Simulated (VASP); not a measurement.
The system is MnFe2N2.

```
Mn Fe N
1.0
     2.89414    0.00000    0.00000
    -1.44707    2.50640    0.00000
     0.00000    0.00000    6.29437
Mn Fe N
1 2 2
Direct
  0.00000 0.00000 0.50000
  0.66667 0.33333 0.16720
  0.33333 0.66667 0.83280
  0.66667 0.33333 0.70681
  0.33333 0.66667 0.29319
```

| Item | Value |
| --- | --- |
| Program | VASP 6.6.1 |
| Task | relaxation of cell and atoms |
| Functional | PBE |
| Potentials or basis | VASP PAW PBE potentials, release 64 (Mn_pv, Fe, N) |
| Cutoff | 600 eV |
| k mesh | 12 × 12 × 6 |
| Occupations | gaussian, width 0.1 eV |
| Spin | no spin polarisation |

At the start: pressure -7.2 GPa; volume 9.13 Å³/atom.

Question: How do energy, volume and symmetry change on relaxing?

Answer: Over 10 steps the energy falls by 20.3 meV/atom and the volume is 8.83 Å³/atom (-3.3 %); space group P-3m1 (No. 164, to 0.1 Å) before and after.

The path:
```tsv
step	energy change (eV)	largest force (eV/Å)	pressure (GPa)	volume (Å³)
1	0.0000	0.4826	-7.22	45.66
2	-0.0419	0.4722	10.15	42.99
3	-0.0628	0.4911	3.28	43.93
4	-0.1003	0.0886	0.76	43.94
5	-0.1003	0.0876	0.72	43.94
6	-0.1011	0.0802	-0.43	44.17
7	-0.1011	0.0799	-0.52	44.18
8	-0.1015	0.0249	-0.01	44.17
9	-0.1016	0.0213	-0.07	44.17
10	-0.1016	0.0088	0.02	44.15
```

Final structure:
```
Mn Fe N
1.0
     2.90644    0.00000    0.00000
    -1.45322    2.51705    0.00000
     0.00000    0.00000    6.03534
Mn Fe N
1 2 2
Direct
  0.00000 0.00000 0.50000
  0.66667 0.33333 0.16909
  0.33333 0.66667 0.83091
  0.66667 0.33333 0.69963
  0.33333 0.66667 0.30037
```

Caveat: the run has no spin polarisation.

Cost: the PBE cell relaxation behind this (5 atoms in its input) needed 20 min on one MPI rank of AMD EPYC 7R13. The command was `mpirun -np 1 vasp_std > vasp.out`. The host was shared with other jobs, which can slow a run.
